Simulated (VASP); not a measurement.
# GaWS2N (an interface model) in VASP: single point with PBEsol+D4

Aim: the single point of GaWS2N (an interface model) with PBEsol+D4.

Everything below comes from runs of VASP 6.6.1. Logs are shortened: lines on timing, memory, paths and dates and some standing lists are left out, and cuts for length are marked.

**1. The cell of the first run**

The cell holds layers of an interface, 5 atoms: a = 3.154 Å, b = 3.154 Å, c = 21.340 Å, α = 90.00°, β = 90.00°, γ = 120.00°.

**2. Single point, PBEsol+D4**

File INCAR:

```
ALGO = Normal
DIPOL = 0.5 0.5 0.514
EDIFF = 1E-6
ENCUT = 520
GGA = PS
GGA_COMPAT = False
IDIPOL = 3
ISIF = 2
ISMEAR = 0
IVDW = 13
LASPH = True
LCHARG = False
LDIPOL = True
LREAL = False
LWAVE = False
NBANDS = 30
NELM = 120
NELMDL = -8
PREC = Accurate
SIGMA = 0.04
```

File KPOINTS:

```
k-points
0
Gamma
  12 12 1
```

File POSCAR:

```
GaWS2N
1.0
    3.1541831187      0.0000000000      0.0000000000
   -1.5770915594      2.7316027090      0.0000000000
    0.0000000000      0.0000000000     21.3400000000
S W Ga N
2 1 1 1
Direct
    0.6666666667      0.3333333333      0.3555476418
    0.6666666667      0.3333333333      0.5019678423
    0.3333333333      0.6666666667      0.4287041196
    0.0000000000      0.0000000000      0.6422540059
    0.3333333333      0.6666666667      0.6436913388
```

Potentials or basis: VASP PAW PBE potentials, release 64 (S, W_sv, Ga_d, N).

Started as:

```console
> cat potpaw_PBE.64/S/POTCAR potpaw_PBE.64/W_sv/POTCAR potpaw_PBE.64/Ga_d/POTCAR potpaw_PBE.64/N/POTCAR > POTCAR
> mpirun -np 1 vasp_std > vasp.out
```

OUTCAR:

```text
EDIFF = 1E-6
   ENCUT = 520
   GGA = PS
   ISIF = 2
   ISMEAR = 0
   IVDW = 13
   LASPH = True
   LREAL = False
   NELM = 120
   NELMDL = -8
   PREC = Accurate

 ion  position               nearest neighbor table
   1  0.667  0.333  0.356-   3 2.40   3 2.40   3 2.40
   2  0.667  0.333  0.502-   3 2.40   3 2.40   3 2.40
   3  0.333  0.667  0.429-   1 2.40   1 2.40   1 2.40   2 2.40   2 2.40   2 2.40
   4  0.000  0.000  0.642-   5 1.82   5 1.82   5 1.82
   5  0.333  0.667  0.644-   4 1.82   4 1.82   4 1.82

  LATTYP: Found a hexagonal cell.
 ALAT       =     3.1541831187
 C/A-ratio  =     6.7656186077

  Lattice vectors:

 A1 = (   3.1541831187,   0.0000000000,   0.0000000000)
 A2 = (  -1.5770915594,   2.7316027090,   0.0000000000)
 A3 = (   0.0000000000,   0.0000000000,  21.3400000000)

Analysis of symmetry for initial positions (statically):
=====================================================================
 Subroutine PRICEL returns:
 Original cell was already a primitive cell.

 Routine SETGRP: Setting up the symmetry group for a
 hexagonal supercell.

 Subroutine GETGRP returns: Found  6 space group operations
 (whereof  6 operations were pure point group operations)
 out of a pool of 24 trial point group operations.

The static configuration has the point symmetry C_3v.

Analysis of symmetry for dynamics (positions and initial velocities):
=====================================================================
 Subroutine PRICEL returns:
 Original cell was already a primitive cell.

 Routine SETGRP: Setting up the symmetry group for a
 hexagonal supercell.

 Subroutine GETGRP returns: Found  6 space group operations
 (whereof  6 operations were pure point group operations)
 out of a pool of 24 trial point group operations.

The dynamic configuration has the point symmetry C_3v.

 Subroutine INISYM returns: Found  6 space group operations
 (whereof  6 operations are pure point group operations),
 and found     1 'primitive' translations

----------------------------------------------------------------------------------------

                                     Primitive cell

  volume of cell :     183.8649

  direct lattice vectors                    reciprocal lattice vectors
     3.154183119  0.000000000  0.000000000     0.317039297  0.183042724  0.000000000
    -1.577091559  2.731602709  0.000000000     0.000000000  0.366085447  0.000000000
     0.000000000  0.000000000 21.340000000     0.000000000  0.000000000  0.046860356
[... 93 lines left out ...]
   TEBEG  =    0.0;   TEEND  =   0.0 temperature during run
   PSTRESS=    0.0 pullay stress
   NELECT =      44.0000    total number of electrons
   NUPDOWN=      -1.0000    fix difference up-down
   EMIN   =  10.00;   EMAX   =-10.00  energy-range for DOS
   EFERMI =   0.00;   METHOD = LEGACY
   ISMEAR =     0;   SIGMA  =   0.04  broadening in eV -4-tet -1-fermi 0-gaus
   EFERMI_NEDOS =   21; number of points for ismear=-14 and -15
   IALGO  =     38    algorithm
   IMIX   =      4    mixing-type and parameters
     AMIX     =   0.40;   BMIX     =  1.00
     AMIX_MAG =   1.60;   BMIX_MAG =  1.00
  volume/ion in A,a.u.               =      36.77       248.16
  Fermi-wavevector in a.u.,A,eV,Ry     =   1.016388  1.920694 14.055419  1.033044
  Thomas-Fermi vector in A             =   2.149729
   LORBIT       =      0    0 simple, 1 ext, 2 COOP (PROOUT), +10 PAW based schemes
   GGA     = PS    functional components
   LHFCALC =     F    Hartree Fock is set to
   AEXX    =    0.0000 exact exchange contribution
   IVDW    =    13    specifies the selected vdW correction
   LEPSILON=     F    determine dielectric tensor
   LRPA    =     F    only Hartree local field effects (RPA)
 non-spin polarized calculation
 Gauss-broadening in eV      SIGMA  =   0.04
  energy-cutoff  :      520.00
  volume of cell :      183.86
 maximum number of plane-waves:      4994
 NGX is ok and might be reduce to    24
   NGX = 11   NGY = 11   NGZ = 79

 dipolmoment           0.000000      0.000000      0.000781 electrons x Angstroem

 number of electron      44.0000007 magnetization

 dipolmoment           0.000000      0.000000     -0.002347 electrons x Angstroem

 Free energy of the ion-electron system (eV)
  ---------------------------------------------------
  ext. energy  EPLUGINS =         0.00000000
  ---------------------------------------------------
  free energy    TOTEN  =       -37.53147119 eV

  energy without entropy =      -37.53147119  energy(sigma->0) =      -37.53147119

 E-fermi :  -0.4938     XC(G=0):  -5.2560

 val. band max:       -0.6707731764   @ k =   0.3333   0.3333   0.0000
 cond. band min:       1.0708826064   @ k =   0.3333   0.3333   0.0000
 fundamental gap:      1.7416557828
 Fermi energy:        -0.4938030800

 k-point     1 :       0.0000    0.0000    0.0000
  band No.  band energies     occupation
      1     -74.7319      2.00000
      2     -39.0052      2.00000
      3     -38.8214      2.00000
      4     -38.8214      2.00000
      5     -16.1346      2.00000
      6     -15.7088      2.00000
[... 616 lines left out ...]
     29       6.4993      0.00000
     30       7.7015      0.00000

------------------------ aborting loop because EDIFF is reached ----------------------------------------

 vacuum level on the upper side and lower side of the slab       (xc-potential included)        -0.033         0.015

  DFT-D4 for vdW energy calculation

  Edisp (eV):   -0.91620

  FORCE on cell =-STRESS in cart. coord.  units (eV):
  Direction    XX          YY          ZZ          XY          YZ          ZX
  --------------------------------------------------------------------------------------
  -------------------------------------------------------------------------------------
  Total      -0.09423    -0.09423     0.01985     0.00000     0.00000     0.00000
  in kB      -0.82110    -0.82110     0.17297     0.00000     0.00000     0.00000
  external pressure =       -0.49 kB  Pullay stress =        0.00 kB

 VOLUME and BASIS-vectors are now :
 -----------------------------------------------------------------------------
  energy-cutoff  :      520.00
  volume of cell :      183.86
      direct lattice vectors                 reciprocal lattice vectors
     3.154183119  0.000000000  0.000000000     0.317039297  0.183042724  0.000000000
    -1.577091559  2.731602709  0.000000000     0.000000000  0.366085447  0.000000000
     0.000000000  0.000000000 21.340000000     0.000000000  0.000000000  0.046860356

 POSITION                                       TOTAL-FORCE (eV/Angst)
 -----------------------------------------------------------------------------------
      1.57709      0.91053      7.58739         0.000000     -0.000000     -0.017313
      1.57709      0.91053     10.71199         0.000000     -0.000000      0.017411
     -0.00000      1.82107      9.14855         0.000000     -0.000000     -0.002636
      0.00000      0.00000     13.70570        -0.000000     -0.000000      0.007019
     -0.00000      1.82107     13.73637         0.000000      0.000000     -0.004481
 -----------------------------------------------------------------------------------
    total drift:                                0.000006     -0.000002     -0.000080

  FREE ENERGIE OF THE ION-ELECTRON SYSTEM (eV)
  ---------------------------------------------------
  free  energy   TOTEN  =       -38.4476703249 eV

  energy  without entropy=      -38.4476703249  energy(sigma->0) =      -38.44767032

 vacuum level on the upper side and lower side of the slab         4.846         4.894
```

stdout:

```text
POSCAR found type information on POSCAR S W GaN
 POSCAR found :  4 types and       5 ions
 scaLAPACK will be used
 -----------------------------------------------------------------------------
|                                                                             |
|                                                                             |
|     You enforced a specific xc type in the INCAR file but a different       |
|     I HOPE YOU KNOW WHAT YOU ARE DOING!                                     |
|                                                                             |
 -----------------------------------------------------------------------------

 LDA part: xc-table for (Slater+PW92), standard interpolation
 POSCAR, INCAR and KPOINTS ok, starting setup
 FFT: planning ... GRIDC
 FFT: planning ... GRID_SOFT
 FFT: planning ... GRID
 WAVECAR not read
 entering main loop
```

Run time: 3.6 min. Hardware: 1 thread of Intel Xeon 8481C, shared host; peak memory 0.37 GiB.

What came out:

```
Free energy                : -38.4477 eV
Largest force              : 0.017 eV/Å
Band gap on the k mesh     : 1.74 eV
Dispersion energy per atom : -0.183 eV
```

Forces in eV/Å, atoms in the order of the input:
```
S    0.000  0.000 -0.017
S    0.000  0.000  0.017
W    0.000  0.000 -0.003
Ga   0.000  0.000  0.007
N    0.000  0.000 -0.004
```

Levels at points of the mesh, in eV from the valence-band top:
| k point | band 18 | band 19 | band 20 | band 21 | band 22 | band 23 | band 24 | band 25 | band 26 | band 27 |
| --- | --- | --- | --- | --- | --- | --- | --- | --- | --- | --- |
| (0.00, 0.00, 0.00) | -1.76 | -1.75 | -0.15 | -0.15 | -0.15 | 2.80 | 2.80 | 2.99 | 2.99 | 3.06 |
| (0.50, 0.00, 0.00) | -2.38 | -2.11 | -1.38 | -1.14 | -0.40 | 2.81 | 3.18 | 3.91 | 4.43 | 4.67 |

Caveat: the PAW data sets were made with another functional, which shifts forces and pressure a little; spin-orbit coupling is left out, which moves the levels of the heavy elements.
